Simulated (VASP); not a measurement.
# Ag (I4/mmm) in VASP: single point with r2SCAN

Aim: the single point of Ag with r2SCAN.

All numbers are computed with VASP 6.6.1; they aren't measurements. Logs are shortened: lines on timing, memory, paths and dates and some standing lists are left out, and cuts for length are marked.

## 1. The cell of the first run

It takes space group I4/mmm (No. 139, tetragonal). Conventional cell: a = 3.398 Å, b = 3.398 Å, c = 3.024 Å, α = 90.00°, β = 90.00°, γ = 90.00°. Within 3.7 Å of Ag (site symmetry 4/mmm) lie 14 Ag at 2.84 to 3.40 Å.

## 2. Single point, r2SCAN

Input file POSCAR:

```
Ag
1.0
   -1.6990301031      1.6990301031      1.5122443604
    1.6990301031     -1.6990301031      1.5122443604
    1.6990301031      1.6990301031     -1.5122443604
Ag
1
Direct
    0.0000000000      0.0000000000      0.0000000000
```

Input file INCAR.step1:

```
SYSTEM = Ag
  PREC = Accurate
  ENCUT = 520
  ISMEAR = 0
  SIGMA = 0.1
  LREAL = .FALSE.
  LASPH = .TRUE.
  NELM = 100
  NBANDS = 12
  GGA = PE
  ALGO = Normal
  EDIFF = 1E-4
  LWAVE = .TRUE.
  LCHARG = .FALSE.
```

Input file INCAR.step2:

```
SYSTEM = Ag
  PREC = Accurate
  ENCUT = 520
  EDIFF = 1E-7
  ISMEAR = 0
  SIGMA = 0.1
  LREAL = .FALSE.
  LASPH = .TRUE.
  NELM = 100
  ALGO = Normal
  ISIF = 2
  LWAVE = .FALSE.
  LCHARG = .FALSE.
  METAGGA = R2SCAN
  LMIXTAU = .TRUE.
  NBANDS = 12
  ISTART = 1
```

Input file KPOINTS:

```
regular mesh
0
G
  10 10 10
  0 0 0
```

Potentials or basis: VASP PAW PBE potentials, release 64 (Ag).

Command:

```bash
$ cat potpaw_PBE.64/Ag/POTCAR > POTCAR
$ cp INCAR.step1 INCAR
$ mpirun -np 1 vasp_std > vasp.out
$ cp INCAR.step2 INCAR
$ mpirun -np 1 vasp_std > vasp.out
```

OUTCAR:

```text
SYSTEM = Ag
   PREC = Accurate
   ENCUT = 520
   EDIFF = 1E-7
   ISMEAR = 0
   LREAL = .FALSE.
   LASPH = .TRUE.
   NELM = 100
   ISIF = 2
   METAGGA = R2SCAN
   ISTART = 1

 ion  position               nearest neighbor table
   1  0.000  0.000  0.000-

  LATTYP: Found a body centered tetragonal cell.
 ALAT       =     3.3980602062
 C/A-ratio  =     0.8900633118

  Lattice vectors:

 A1 = (  -1.6990301031,   1.6990301031,   1.5122443604)
 A2 = (   1.6990301031,  -1.6990301031,   1.5122443604)
 A3 = (   1.6990301031,   1.6990301031,  -1.5122443604)

Analysis of symmetry for initial positions (statically):
=====================================================================
 Subroutine PRICEL returns:
 Original cell was already a primitive cell.

 Routine SETGRP: Setting up the symmetry group for a
 body centered tetragonal supercell.

 Subroutine GETGRP returns: Found 16 space group operations
 (whereof 16 operations were pure point group operations)
 out of a pool of 16 trial point group operations.

The static configuration has the point symmetry D_4h.

Analysis of symmetry for dynamics (positions and initial velocities):
=====================================================================
 Subroutine PRICEL returns:
 Original cell was already a primitive cell.

 Routine SETGRP: Setting up the symmetry group for a
 body centered tetragonal supercell.

 Subroutine GETGRP returns: Found 16 space group operations
 (whereof 16 operations were pure point group operations)
 out of a pool of 16 trial point group operations.

The dynamic configuration has the point symmetry D_4h.

 Subroutine INISYM returns: Found 16 space group operations
 (whereof 16 operations are pure point group operations),
 and found     1 'primitive' translations

----------------------------------------------------------------------------------------

                                     Primitive cell

  volume of cell :      17.4616

  direct lattice vectors                    reciprocal lattice vectors
    -1.699030103  1.699030103  1.512244360     0.000000000  0.294285545  0.330634396
     1.699030103 -1.699030103  1.512244360     0.294285545  0.000000000  0.330634396
     1.699030103  1.699030103 -1.512244360     0.294285545  0.294285545  0.000000000

  length of vectors
     2.839064914  2.839064914  2.839064914     0.442631998  0.442631998  0.416182609

  position of ions in fractional coordinates (direct lattice)
     0.000000000  0.000000000  0.000000000

  ion indices of the primitive-cell ions
   primitive index   ion index
[... 83 lines left out ...]
   PSTRESS=    0.0 pullay stress
   NELECT =      11.0000    total number of electrons
   NUPDOWN=      -1.0000    fix difference up-down
   EMIN   =  10.00;   EMAX   =-10.00  energy-range for DOS
   EFERMI =   0.00;   METHOD = LEGACY
   ISMEAR =     0;   SIGMA  =   0.10  broadening in eV -4-tet -1-fermi 0-gaus
   EFERMI_NEDOS =   21; number of points for ismear=-14 and -15
   IALGO  =     38    algorithm
   IMIX   =      4    mixing-type and parameters
     AMIX     =   0.40;   BMIX     =  1.00
     AMIX_MAG =   1.60;   BMIX_MAG =  1.00
  volume/ion in A,a.u.               =      17.46       117.84
  Fermi-wavevector in a.u.,A,eV,Ry     =   1.403388  2.652018 26.796637  1.969497
  Thomas-Fermi vector in A             =   2.526055
   LORBIT       =      0    0 simple, 1 ext, 2 COOP (PROOUT), +10 PAW based schemes
   METAGGA = R2SCAN    functional components
   LHFCALC =     F    Hartree Fock is set to
   AEXX    =    0.0000 exact exchange contribution
   IVDW    =     0    specifies the selected vdW correction
   LEPSILON=     F    determine dielectric tensor
   LRPA    =     F    only Hartree local field effects (RPA)
 non-spin polarized calculation
 Gauss-broadening in eV      SIGMA  =   0.10
  energy-cutoff  :      520.00
  volume of cell :       17.46
 maximum number of plane-waves:       485
 NGX is ok and might be reduce to    24
   NGX = 11   NGY = 11   NGZ = 11

 number of electron      10.9999999 magnetization

 Free energy of the ion-electron system (eV)
  ---------------------------------------------------
  ext. energy  EPLUGINS =         0.00000000
  ---------------------------------------------------
  free energy    TOTEN  =       -21.31059677 eV

  energy without entropy =      -21.30787564  energy(sigma->0) =      -21.30923621

 E-fermi :   8.1034     XC(G=0): -12.7981

 val. band max:        8.0894421742   @ k =   0.3000   0.1000   0.1000
 cond. band min:       8.1053354707   @ k =  -0.2000   0.4000   0.2000
 fundamental gap:      0.0158932965
 Fermi energy:         8.1034197395

 k-point     1 :       0.0000    0.0000    0.0000
  band No.  band energies     occupation
      1       0.3380      2.00000
      2       2.6125      2.00000
      3       3.1781      2.00000
      4       3.1781      2.00000
      5       3.8349      2.00000
      6       4.4817      2.00000
      7      25.8822      0.00000
      8      25.8822      0.00000
      9      28.3937      0.00000
     10      32.1118      0.00000
     11      32.1118      0.00000
     12      32.4977      0.00000
[... 331 lines left out ...]
 k-point    24 :       0.4000    0.3000    0.0000
  band No.  band energies     occupation
      1       2.1391      2.00000
      2       2.7442      2.00000
      3       3.1604      2.00000
      4       4.2383      2.00000
      5       4.3915      2.00000
      6      10.8075      0.00000
      7      13.7649      0.00000
      8      15.4527      0.00000
      9      23.0729      0.00000
     10      28.9576      0.00000
     11      31.1936      0.00000
     12      37.4559      0.00000

 [... further k-points ...]

------------------------ aborting loop because EDIFF is reached ----------------------------------------

  FORCE on cell =-STRESS in cart. coord.  units (eV):
  Direction    XX          YY          ZZ          XY          YZ          ZX
  --------------------------------------------------------------------------------------
  -------------------------------------------------------------------------------------
  Total        0.0377587      0.0377587      0.0009510      0.0000000     -0.0000000      0.0000000
  in kB        3.4645266      3.4645266      0.0872605      0.0000000     -0.0000000      0.0000000
  external PRESSURE =       2.3387713 kB  Pullay stress =       0.0000000 kB

 VOLUME and BASIS-vectors are now :
 -----------------------------------------------------------------------------
  energy-cutoff  :      520.00
  volume of cell :       17.46
      direct lattice vectors                 reciprocal lattice vectors
    -1.699030103  1.699030103  1.512244360     0.000000000  0.294285545  0.330634396
     1.699030103 -1.699030103  1.512244360     0.294285545  0.000000000  0.330634396
     1.699030103  1.699030103 -1.512244360     0.294285545  0.294285545  0.000000000

 POSITION                                       TOTAL-FORCE (eV/Angst)
 -----------------------------------------------------------------------------------
      0.00000      0.00000      0.00000        -0.000000      0.000000     -0.000000
 -----------------------------------------------------------------------------------
    total drift:                                0.000000      0.000000      0.000000

  FREE ENERGIE OF THE ION-ELECTRON SYSTEM (eV)
  ---------------------------------------------------
  free  energy   TOTEN  =       -21.3105967729 eV

  energy  without entropy=      -21.3078756402  energy(sigma->0) =      -21.30923621
```

Run time: 58 s. Hardware: 1 thread of Intel Xeon 6975P-C (Granite Rapids), shared host; peak memory 0.15 GiB.

Results:

| Quantity | Value |
| --- | --- |
| Free energy | -21.3106 eV |
| Pressure | 0.2 GPa |
| Band gap on the k mesh | zero (an odd number of electrons rules out a gap without spin polarisation) |

Stress tensor (GPa, compression positive):
```
0.35 0.00 0.00
0.00 0.35 0.00
0.00 0.00 0.01
```

Caveat: the PAW data sets were made with another functional, which shifts forces and pressure a little.
